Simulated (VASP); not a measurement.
# AlRu (Pm-3m) in VASP: a series of runs, part 2 of 3

VASP 6.6.1. The steps go on from the part before.

**3. Elastic constants, LDA**

This run uses another cell than the first one, of 11.48 Å³/atom.

Input file INCAR:

```
SYSTEM = AlRu
ALGO = Normal
EDIFF = 1E-8
ENCUT = 600
GGA = CA
IBRION = 6
ISIF = 3
ISMEAR = -1
LASPH = .True.
LCHARG = .False.
LREAL = .False.
LWAVE = .False.
NELM = 100
NFREE = 2
NSW = 1
POTIM = 0.015
PREC = Accurate
SIGMA = 0.15
```

Input file KPOINTS:

```
k-points
0
Gamma
  14 14 14
  0 0 0
```

Input file POSCAR:

```
AlRu
1.0
    2.8418635369      0.0000000000      0.0000000000
    0.0000000000      2.8418635369      0.0000000000
    0.0000000000      0.0000000000      2.8418635369
Al Ru
1 1
Direct
    0.0000000000      0.0000000000      0.0000000000
    0.5000000000      0.5000000000      0.5000000000
```

Potentials or basis: VASP PAW LDA potentials, release 64 (Al, Ru_pv).

The run is started by

```sh
> cat potpaw_LDA.64/Al/POTCAR potpaw_LDA.64/Ru_pv/POTCAR > POTCAR
> mpirun -np 1 vasp_std > vasp.out
```

OUTCAR:

```text
SYSTEM = AlRu
   EDIFF = 1E-8
   ENCUT = 600
   GGA = CA
   IBRION = 6
   ISIF = 3
   ISMEAR = -1
   LASPH = .True.
   LREAL = .False.
   NELM = 100
   NFREE = 2
   NSW = 1
   POTIM = 0.015
   PREC = Accurate

 ion  position               nearest neighbor table
   1  0.000  0.000  0.000-   2 2.46   2 2.46   2 2.46   2 2.46   2 2.46   2 2.46   2 2.46   2 2.46

   2  0.500  0.500  0.500-   1 2.46   1 2.46   1 2.46   1 2.46   1 2.46   1 2.46   1 2.46   1 2.46

  LATTYP: Found a simple cubic cell.
 ALAT       =     2.8418635369

  Lattice vectors:

 A1 = (   2.8418635369,   0.0000000000,   0.0000000000)
 A2 = (   0.0000000000,   2.8418635369,   0.0000000000)
 A3 = (   0.0000000000,   0.0000000000,   2.8418635369)

Analysis of symmetry for initial positions (statically):
=====================================================================
 Subroutine PRICEL returns:
 Original cell was already a primitive cell.

 Routine SETGRP: Setting up the symmetry group for a
 simple cubic supercell.

 Subroutine GETGRP returns: Found 48 space group operations
 (whereof 48 operations were pure point group operations)
 out of a pool of 48 trial point group operations.

The static configuration has the point symmetry O_h .

Analysis of symmetry for dynamics (positions and initial velocities):
=====================================================================
 Subroutine PRICEL returns:
 Original cell was already a primitive cell.

 Routine SETGRP: Setting up the symmetry group for a
 simple cubic supercell.

 Subroutine GETGRP returns: Found 48 space group operations
 (whereof 48 operations were pure point group operations)
 out of a pool of 48 trial point group operations.

The dynamic configuration has the point symmetry O_h .

 Subroutine INISYM returns: Found 48 space group operations
 (whereof 48 operations are pure point group operations),
 and found     1 'primitive' translations

----------------------------------------------------------------------------------------

                                     Primitive cell

  volume of cell :      22.9514

  direct lattice vectors                    reciprocal lattice vectors
     2.841863537  0.000000000  0.000000000     0.351881780  0.000000000  0.000000000
     0.000000000  2.841863537  0.000000000     0.000000000  0.351881780  0.000000000
     0.000000000  0.000000000  2.841863537     0.000000000  0.000000000  0.351881780

  length of vectors
     2.841863537  2.841863537  2.841863537     0.351881780  0.351881780  0.351881780

  position of ions in fractional coordinates (direct lattice)
     0.000000000  0.000000000  0.000000000
     0.500000000  0.500000000  0.500000000

  ion indices of the primitive-cell ions
[... 307 lines left out ...]

 Free energy of the ion-electron system (eV)
  ---------------------------------------------------
  ext. energy  EPLUGINS =         0.00000000
  ---------------------------------------------------
  free energy    TOTEN  =       -15.93671228 eV

  energy without entropy =      -15.84222644  energy(sigma->0) =      -15.88946936

 E-fermi :  12.8912     XC(G=0): -13.6026

 val. band max:       12.8778107073   @ k =   0.0000   0.3571   0.1429
 cond. band min:      12.9136760295   @ k =   0.2857   0.1429   0.5000
 fundamental gap:      0.0358653222
 Fermi energy:        12.8911636856

 k-point     1 :       0.0000    0.0000    0.0000
  band No.  band energies     occupation
      1     -28.7583      2.00000
      2     -28.7583      2.00000
      3     -28.7582      2.00000
      4       2.2807      2.00000
      5       8.3350      2.00000
      6       8.3353      2.00000
      7      13.0984      0.40156
      8      13.0988      0.40059
      9      13.0988      0.40058
     10      19.6762      0.00000
     11      19.6762      0.00000
     12      19.6762      0.00000
[... 331 lines left out ...]
 k-point    24 :       0.3571    0.2143    0.0000
  band No.  band energies     occupation
      1     -29.0471      2.00000
      2     -28.8744      2.00000
      3     -28.7190      2.00000
      4       5.4345      2.00000
      5       8.2450      2.00000
      6       9.7153      2.00000
      7      10.8986      2.00000
      8      11.3773      1.99992
      9      12.4195      1.91737
     10      16.1011      0.00000
     11      20.2411      0.00000
     12      22.2213      0.00000

 [... further k-points ...]

------------------------ aborting loop because EDIFF is reached ----------------------------------------

  FORCE on cell =-STRESS in cart. coord.  units (eV):
  Direction    XX          YY          ZZ          XY          YZ          ZX
  --------------------------------------------------------------------------------------
  -------------------------------------------------------------------------------------
  Total        5.1609691      5.1662994      5.1662994      0.0000000     -0.0000000      0.0000000
  in kB      360.2733843    360.6454811    360.6454811      0.0000000     -0.0000000      0.0000000
  external PRESSURE =     360.5214489 kB  Pullay stress =       0.0000000 kB
[... 17 lines left out ...]
  FREE ENERGIE OF THE ION-ELECTRON SYSTEM (eV)
  ---------------------------------------------------
  free  energy   TOTEN  =       -15.9367122768 eV

  energy  without entropy=      -15.8422264386  energy(sigma->0) =      -15.88946936

 INTERNAL STRAIN TENSORS FROM STRAINED CELLS
 ============================================

 INTERNAL STRAIN TENSOR FOR ION    1 for displacements in x,y,z  (eV/Angst):
          X           Y           Z          XY          YZ          ZX
  --------------------------------------------------------------------------------
  x     0.00000     0.00000     0.00000     0.00000     0.00000    -0.00000
  y     0.00000     0.00000     0.00000     0.00000     0.00000     0.00000
  z     0.00000     0.00000     0.00000     0.00000     0.00000     0.00000

 INTERNAL STRAIN TENSORS FROM DISPLACED ATOMS
 ============================================

 INTERNAL STRAIN TENSOR FOR ION    1 for displacements in x,y,z  (eV/Angst):
          X           Y           Z          XY          YZ          ZX
  --------------------------------------------------------------------------------
  x     0.00000     0.00000     0.00000     0.00000     0.00000     0.00000
  y     0.00000     0.00000     0.00000     0.00000     0.00000     0.00000
  z     0.00000     0.00000     0.00000     0.00000     0.00000     0.00000

 INTERNAL STRAIN TENSOR FOR ION    2 for displacements in x,y,z  (eV/Angst):
          X           Y           Z          XY          YZ          ZX
  --------------------------------------------------------------------------------
  x     0.00000     0.00000     0.00000     0.00000     0.00000     0.00000
  y     0.00000     0.00000     0.00000     0.00000     0.00000     0.00000
  z     0.00000     0.00000     0.00000     0.00000     0.00000     0.00000

 Eigenvectors and eigenvalues of the dynamical matrix
 ----------------------------------------------------

   1 f  =   12.113087 THz    76.108769 2PiTHz  404.049084 cm-1    50.095679 meV
             X         Y         Z           dx          dy          dz
      0.000000  0.000000  0.000000     0.000000   -0.888393    0.000000
      1.420932  1.420932  1.420932     0.000000    0.459083    0.000000
[... 21 lines left out ...]
   6 f/i=    0.000771 THz     0.004847 2PiTHz    0.025734 cm-1     0.003191 meV
             X         Y         Z           dx          dy          dz
      0.000000  0.000000  0.000000     0.020350    0.098671   -0.447892
      1.420932  1.420932  1.420932     0.039381    0.190943   -0.866737

--------------------------------------------------------------------------------------------------------

 ELASTIC MODULI CONTR FROM IONIC RELAXATION (kBar)
 Direction    XX          YY          ZZ          XY          YZ          ZX
 --------------------------------------------------------------------------------
 XX           0.0000      0.0000      0.0000      0.0000      0.0000      0.0000
 YY           0.0000      0.0000      0.0000      0.0000      0.0000      0.0000
 ZZ           0.0000      0.0000      0.0000      0.0000      0.0000      0.0000
 XY           0.0000      0.0000      0.0000      0.0000      0.0000      0.0000
 YZ           0.0000      0.0000      0.0000      0.0000      0.0000      0.0000
 ZX           0.0000      0.0000      0.0000      0.0000      0.0000      0.0000
 --------------------------------------------------------------------------------

 TOTAL ELASTIC MODULI (kBar)
 Direction    XX          YY          ZZ          XY          YZ          ZX
 --------------------------------------------------------------------------------
 XX        5189.8863   2543.6880   2543.6880      0.0000      0.0000     -0.0000
 YY        2543.6880   5189.8863   2543.6880      0.0000      0.0000      0.0000
 ZZ        2543.6880   2543.6880   5189.8863      0.0000      0.0000      0.0000
 XY           0.0000      0.0000      0.0000   2009.9299      0.0000      0.0000
 YZ           0.0000      0.0000      0.0000      0.0000   2009.9299      0.0000
 ZX          -0.0000      0.0000      0.0000      0.0000      0.0000   2009.9299
 --------------------------------------------------------------------------------
```

stdout:

```text
POSCAR found type information on POSCAR AlRu
 POSCAR found :  2 types and       2 ions
 scaLAPACK will be used
 LDA part: xc-table for (Slater(with rela. corr.)+CA(PZ))
 , standard interpolation
 POSCAR, INCAR and KPOINTS ok, starting setup
 FFT: planning ... GRIDC
 FFT: planning ... GRID_SOFT
 FFT: planning ... GRID
 WAVECAR not read
 entering main loop
 Found     2 degrees of freedom:
 Adding 6 more for cell shape distortion
 Finite differences POTIM= 0.01500 DOF=   8
 bond charge predicted
 Finite differences progress:
 bond charge predicted
 Finite differences progress:
 bond charge predicted
 Finite differences progress:
 bond charge predicted
 Finite differences progress:
 bond charge predicted
 Finite differences progress:
 bond charge predicted
 Finite differences progress:
 bond charge predicted
 Finite differences progress:
 bond charge predicted
 Finite differences progress:
 bond charge predicted
 Finite differences progress:
 bond charge predicted
 Finite differences progress:
 bond charge predicted
 Finite differences progress:
 bond charge predicted
 Finite differences progress:
 bond charge predicted
 Finite differences progress:
 bond charge predicted
 Finite differences progress:
 bond charge predicted
 Finite differences progress:
 bond charge predicted
 Finite differences progress:
```

It took 7 min on 1 thread of Intel Xeon 6975P-C (Granite Rapids), shared host; peak memory 0.56 GiB.

Results:

```yaml
Elastic_constants_C11_C12_C44: 555, 290, 201 GPa
Voigt_bulk_modulus: 379 GPa
Highest_phonon_frequency_at_Γ: 404 cm⁻¹
```

Phonon frequencies in cm⁻¹ (negative: imaginary):
```tsv
q point	frequencies
(0.000, 0.000, 0.000)	0 0 0 404 404 404
```

Elastic tensor in Voigt notation (GPa, in the Cartesian axes of the cell as first typed):
```
555 290 290   0   0   0
290 555 290   0   0   0
290 290 555   0   0   0
  0   0   0 201   0   0
  0   0   0   0 201   0
  0   0   0   0   0 201
```

Clamped-ion elastic tensor (GPa):
```
555 290 290   0   0   0
290 555 290   0   0   0
290 290 555   0   0   0
  0   0   0 201   0   0
  0   0   0   0 201   0
  0   0   0   0   0 201
```

Pressure term: the cell is under a pressure of 36.0 GPa, the mean of the first three numbers on OUTCAR's first "in kB" line. That line isn't among those quoted here. With IBRION = 6, VASP's tables follow a convention in which the nine constants of the upper-left block (C11, C12, …, C33) lack the cell's pressure, while stability, moduli and sound speeds follow from the slopes of stress against strain, which include it. So 36.0 GPa was added to those nine, and the others, such as C44, are unchanged. That makes C11 555 GPa in place of 519, and the Voigt bulk modulus 379 GPa in place of 343. The table in the OUTCAR excerpt is as VASP printed it.

Caveat: the cell is under stress, which shifts elastic constants.

**4. Vibrations by perturbation theory, LDA**

This run uses another cell than the first one, of 11.48 Å³/atom.

Input file INCAR:

```
SYSTEM = AlRu
  PREC = Accurate
  ENCUT = 520
  EDIFF = 1E-8
  ISMEAR = -1
  SIGMA = 0.15
  LREAL = .False.
  LASPH = .True.
  NELM = 100
  ALGO = Normal
  ISIF = 2
  LWAVE = .False.
  LCHARG = .False.
  NBANDS = 16
  IBRION = 8
  NSW = 1
```

Input file KPOINTS:

```
regular mesh
0
Gamma
  14 14 14
  0 0 0
```

POSCAR is that of step 3.

Potentials or basis: VASP PAW LDA potentials, release 64 (Al, Ru_pv).

The run is started by

```sh
> cat potpaw_LDA.64/Al/POTCAR potpaw_LDA.64/Ru_pv/POTCAR > POTCAR
> mpirun -np 1 vasp_std > vasp.out
```

OUTCAR:

```text
SYSTEM = AlRu
   PREC = Accurate
   ENCUT = 520
   EDIFF = 1E-8
   ISMEAR = -1
   LREAL = .False.
   LASPH = .True.
   NELM = 100
   ISIF = 2
   IBRION = 8
   NSW = 1

 ion  position               nearest neighbor table
   1  0.000  0.000  0.000-   2 2.46   2 2.46   2 2.46   2 2.46   2 2.46   2 2.46   2 2.46   2 2.46

   2  0.500  0.500  0.500-   1 2.46   1 2.46   1 2.46   1 2.46   1 2.46   1 2.46   1 2.46   1 2.46

  LATTYP: Found a simple cubic cell.
 ALAT       =     2.8418635369

  Lattice vectors:

 A1 = (   2.8418635369,   0.0000000000,   0.0000000000)
 A2 = (   0.0000000000,   2.8418635369,   0.0000000000)
 A3 = (   0.0000000000,   0.0000000000,   2.8418635369)

Analysis of symmetry for initial positions (statically):
=====================================================================
 Subroutine PRICEL returns:
 Original cell was already a primitive cell.

 Routine SETGRP: Setting up the symmetry group for a
[... 685 lines left out ...]

 INTERNAL STRAIN TENSOR  FOR ION    2  DIRECTION 1   (eV/Angst):
 -----------------------------------------------------------------------------
     0.06574  0.00000  0.00000
     0.00000 -0.00948  0.00000
    -0.00000  0.00000 -0.00948

 INTERNAL STRAIN TENSOR FOR ION    2 for displacements in x,y,z  (eV/Angst):
          X           Y           Z          XY          YZ          ZX
  --------------------------------------------------------------------------------
  x     0.00000     0.00000     0.00000     0.00000     0.00000     0.00000
  y     0.00000     0.00000     0.00000     0.00000     0.00000     0.00000
  z     0.00000     0.00000     0.00000     0.00000     0.00000     0.00000

 SECOND DERIVATIVES (NOT SYMMETRIZED)
 ------------------------------------
               1X          1Y          1Z          2X          2Y          2Z
  1X   -12.782447    0.000000    0.000000   12.782447   -0.000000    0.000000
  1Y     0.000000  -12.782447   -0.000000   -0.000000   12.782447    0.000000
  1Z    -0.000000   -0.000000  -12.782447    0.000000    0.000000   12.782447
  2X    12.793908    0.000000    0.000000  -12.793908   -0.000000   -0.000000
  2Y     0.000000   12.793908    0.000000   -0.000000  -12.793908   -0.000000
  2Z    -0.000000   -0.000000   12.793908    0.000000    0.000000  -12.793908

 Eigenvectors and eigenvalues of the dynamical matrix
 ----------------------------------------------------

   1 f  =   12.112955 THz    76.107938 2PiTHz  404.044674 cm-1    50.095132 meV
             X         Y         Z           dx          dy          dz
      0.000000  0.000000  0.000000     0.888339    0.000000   -0.000000
      1.420932  1.420932  1.420932    -0.459189    0.000000    0.000000
[... 21 lines left out ...]
   6 f/i=    0.002214 THz     0.013911 2PiTHz    0.073851 cm-1     0.009156 meV
             X         Y         Z           dx          dy          dz
      0.000000  0.000000  0.000000     0.070433    0.195284    0.409582
      1.420932  1.420932  1.420932     0.136258    0.377792    0.792371

--------------------------------------------------------------------------------------------------------

 ELASTIC MODULI CONTR FROM IONIC RELAXATION (kBar)
 Direction    XX          YY          ZZ          XY          YZ          ZX
 --------------------------------------------------------------------------------
 XX           0.0000      0.0000      0.0000      0.0000      0.0000      0.0000
 YY           0.0000      0.0000      0.0000      0.0000      0.0000      0.0000
 ZZ           0.0000      0.0000      0.0000      0.0000      0.0000      0.0000
 XY           0.0000      0.0000      0.0000      0.0000      0.0000      0.0000
 YZ           0.0000      0.0000      0.0000      0.0000      0.0000      0.0000
 ZX           0.0000      0.0000      0.0000      0.0000      0.0000      0.0000
 --------------------------------------------------------------------------------
```

OSZICAR:

```text
N       E                     dE             d eps       ncg     rms          rms(c)
DAV:   1     0.116511679300E+03    0.11651E+03   -0.92799E+03  3944   0.101E+03
DAV:   2    -0.147779093080E+02   -0.13129E+03   -0.12568E+03  4480   0.302E+02
DAV:   3    -0.166382411054E+02   -0.18603E+01   -0.18541E+01  5240   0.374E+01
DAV:   4    -0.166482082427E+02   -0.99671E-02   -0.99629E-02  4344   0.296E+00
[... 38 lines left out ...]
RMM:   9    -0.634825202162E+00   -0.10463E-05   -0.27601E-08 18604   0.218E-04    0.444E-05
RMM:  10    -0.634826302828E+00   -0.11007E-05   -0.19383E-08 18246   0.115E-04    0.485E-06
RMM:  11    -0.634826160980E+00    0.14185E-06   -0.49587E-09 18710   0.500E-05    0.212E-06
RMM:  12    -0.634826119469E+00    0.41511E-07   -0.67025E-09 18070   0.323E-05    0.325E-07
RMM:  13    -0.634826115168E+00    0.43018E-08   -0.45719E-09 14126   0.236E-05    0.199E-07
 Linear response finished
```

stdout:

```text
POSCAR found type information on POSCAR AlRu
 POSCAR found :  2 types and       2 ions
 scaLAPACK will be used
 LDA part: xc-table for (Slater(with rela. corr.)+CA(PZ))
 , standard interpolation
 POSCAR, INCAR and KPOINTS ok, starting setup
 FFT: planning ... GRIDC
 FFT: planning ... GRID_SOFT
 FFT: planning ... GRID
 WAVECAR not read
 entering main loop
 Linear response reoptimize wavefunctions to high precision
 Linear response DOF=           2
 Linear response progress:
 first order change of Fermi-energy  -0.19688E-03
 force on displaced ion       1 direction 1 : -12.782   0.000  -0.000
 Linear response progress:
 first order change of Fermi-energy   0.21092E-02
 force on displaced ion       2 direction 1 : -12.794  -0.000   0.000
 Linear response finished
```

Run time: 86 s. Hardware: 1 thread of Intel Xeon 6975P-C (Granite Rapids), shared host; peak memory 0.36 GiB.

What came out:

- Highest phonon frequency at Γ: 404 cm⁻¹

Phonon frequencies in cm⁻¹ (negative: imaginary):
```tsv
q point	frequencies
(0.000, 0.000, 0.000)	0 0 0 404 404 404
```

Caveat: the cell stands under pressure or tension, which shifts response properties.

(Continued in part 3 of 3.)
